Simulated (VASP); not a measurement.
Set up this calculation in VASP 6.6.1, as the native input.

```yaml
Task: single point
Functional: revPBE
Potentials_or_basis: VASP PAW PBE potentials, release 64 (Au)
Cutoff: 500 eV
k_mesh: 13 × 13 × 12
Occupations: fermi-dirac, width 0.1 eV
Spin: no spin polarisation
Dipole_correction: no
Further_INCAR_settings: ALGO = Normal; EDIFF = 1e-06; NBANDS = 18
```

The structure of Au lies in POSCAR:

```
Au
1.0
   -3.1460248880      3.5812909287      1.4261634045
    3.5812909287     -3.1460248880      1.4261634045
    2.0619612334      2.0619612334     -0.6289728537
Au
2
Direct
    0.0075288316      0.9924711684      0.0000000000
    0.7424711684      0.2575288316      0.5000000000
```

The input as run:

INCAR

```
PREC = Accurate ; ENCUT = 500
EDIFF = 1E-6 ; ISMEAR = -1
SIGMA = 0.1 ; LREAL = False
LASPH = True ; NELM = 120
ALGO = Normal ; ISIF = 2
LWAVE = False ; LCHARG = False
GGA = RE ; NBANDS = 18
GGA_COMPAT = False
```

KPOINTS

```
Automatic mesh
0
Gamma
  13 13 12
```

Potentials or basis: VASP PAW PBE potentials, release 64 (Au).

Launch:

```sh
$ cat potpaw_PBE.64/Au/POTCAR > POTCAR
$ mpirun -np 1 vasp_std > vasp.out
```

Results of the run:

| Quantity | Value |
| --- | --- |
| Pressure | -7.2 GPa |
| Largest force | 0.038 eV/Å |
| Band gap on the k mesh | zero (bands 11 and 12 overlap by 5.36 eV) |

Caveat: the cell stands under tension; the PAW data sets were made with another functional, which shifts forces and pressure a little; spin-orbit coupling is left out, which moves the levels of the heavy elements.

It took 5.6 min on 1 thread of Oxide Virtual Turin-like Processor, on a shared host, peak memory 0.4 GiB.
